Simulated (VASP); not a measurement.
Input of a VASP 6.6.1 run:

Contents of INCAR:

```
PREC = Accurate ; ENCUT = 400
EDIFF = 1E-6 ; ISMEAR = 0
SIGMA = 0.02 ; LREAL = False
LASPH = True ; NELM = 120
ALGO = Normal ; ISIF = 2
LWAVE = False ; LCHARG = False
LDIPOL = True ; IDIPOL = 3
DIPOL = 0.5 0.5 0.500 ; GGA = PE
IVDW = 12 ; NBANDS = 20
GGA_COMPAT = False ; NELMDL = -8
```

Contents of KPOINTS:

```
Automatic mesh
0
Gamma
  9 9 1
```

POSCAR

```
Te2Mo
1.0
    3.5750000000      0.0000000000      0.0000000000
   -1.7875000000      3.0960408185      0.0000000000
    0.0000000000      0.0000000000     32.0000000000
Mo Te
1 2
Direct
    0.0000000000      0.0000000000      0.5000000000
    0.3333333333      0.6666666667      0.5552968750
    0.3333333333      0.6666666667      0.4447031250
```

Potentials or basis: VASP PAW PBE potentials, release 64 (Mo_sv, Te).

Command:

```sh
$ cat potpaw_PBE.64/Mo_sv/POTCAR potpaw_PBE.64/Te/POTCAR > POTCAR
$ mpirun -np 1 vasp_std > vasp.out
```

Question: What does it give for the largest force?

Answer: 0.314 eV/Å.

Question: Predict the dispersion energy per atom.

Answer: -0.389 eV.

Question: Predict the band gap on the k mesh.

Answer: 1.00 eV.

Forces in eV/Å, atoms in the order of the input:
```
Mo   0.000  0.000  0.000
Te   0.000  0.000  0.314
Te   0.000  0.000 -0.314
```

Caveat: spin-orbit coupling is left out, which moves the levels of the heavy elements.

Cost: the PBE+D3(BJ) single point behind this (3 atoms in its input) needed 4 min of wall time on one MPI rank of Intel Xeon 8259CL. The host was shared with other jobs, which can slow a run.
